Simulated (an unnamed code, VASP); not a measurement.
**Two plane-wave programs on Sn3Te2O**

Contents of INCAR:

```
SYSTEM = Sn3Te2O
  PREC = Accurate
  ENCUT = 600
  EDIFF = 1E-6
  ISMEAR = 0
  SIGMA = 0.1
  LREAL = .FALSE.
  LASPH = .TRUE.
  NELM = 100
  ALGO = Normal
  ISIF = 3
  LWAVE = .FALSE.
  LCHARG = .FALSE.
  GGA = PE
  IBRION = 2
  NSW = 90
  EDIFFG = -0.04
```

File KPOINTS:

```
regular mesh
0
G
  3 3 4
  0 0 0
```

File POSCAR:

```
Sn3Te2O
1.0
    5.7808533802      0.0000000000      0.0000000000
   -2.8904266901      5.0063658828      0.0000000000
    0.0000000000      0.0000000000      6.5497815890
Sn Te O
3 2 1
Direct
    0.5000000000      0.0000000000      0.5000000000
    0.0000000000      0.5000000000      0.5000000000
    0.5000000000      0.5000000000      0.5000000000
    0.3333333333      0.6666666667      0.0000000000
    0.6666666667      0.3333333333      0.0000000000
    0.0000000000      0.0000000000      0.5000000000
```

Input for the unnamed code:

```yaml
crystal:
  lattice:
    - [5.7808533802, 0.0, 0.0]
    - [-2.8904266901, 5.0063658828, 0.0]
    - [0.0, 0.0, 6.549781589]
  atoms:
    - { symbol: Sn, position: [0.5, 0.0, 0.5] }
    - { symbol: Sn, position: [0.0, 0.5, 0.5] }
    - { symbol: Sn, position: [0.5, 0.5, 0.5] }
    - { symbol: Te, position: [0.3333333333, 0.6666666667, 0.0] }
    - { symbol: Te, position: [0.6666666667, 0.3333333333, 0.0] }
    - { symbol: O, position: [0.0, 0.0, 0.5] }
basis:
  ecutwfc: 420
kpoints:
  mp_grid: { grid: [3, 3, 4] }
hamiltonian:
  xc: pbe
scf:
  occupations: { method: gaussian, width: 0.1 }
  lower_state_search: "off"
output:
  forces: true
  stress: true
  eigenvalues: true
relax:
  adjacent_minimum: "off"
  f_tol: 0.04
  max_steps: 70
  cell: { stress_tol: 0.4 }
```

Alike in both runs: task relaxation of cell and atoms; functional PBE; k mesh 3 × 3 × 4; occupations gaussian, width 0.1 eV; no spin polarisation.

```csv
,VASP,unnamed code
version,VASP 6.6.1,unnamed code
potentials or method,"VASP PAW PBE potentials, release 64 (Sn_d, Te, O)","scalar-relativistic, plane waves, PAW"
plane-wave cutoff (eV),600,420
valence electrons in the cell,60,80
```

VASP gave:

* gap on the k mesh at the Fermi level, each at its own relaxed structure (eV): none
* relaxed volume (Å³/atom): 29.94
* relaxed length of the cell vector where the two differ most in proportion (Å): 5.838

Problem. What did the unnamed code give for the same quantities?

Solution. gap on the k mesh at the Fermi level, each at its own relaxed structure (eV): none; relaxed volume (Å³/atom): 30.02; relaxed length of the cell vector where the two differ most in proportion (Å): 5.848.

A gap of «none» marks a metal or a gap that the smearing closes. VASP's potentials hold 60 valence electrons a cell and the unnamed code's 80, so a difference there can come from the potentials and not from the codes.

The k mesh is coarse, so the values compare programs but aren't converged. Spin-orbit coupling is off throughout.

Time and hardware:

- unnamed code: 62 s of wall time on 1 thread of an Intel Xeon at 2.5 GHz (Skylake/Cascade Lake), started by `dft run input.yaml --threads 1 --pin off --max-ram 2560MiB --backend cpu --events-out ev --progress --plain --runs-dir out`.

Each run was timed once on a shared host, so it is rough. The unnamed code's time covers its whole relaxation, of 5 steps. The unnamed code was a development build.
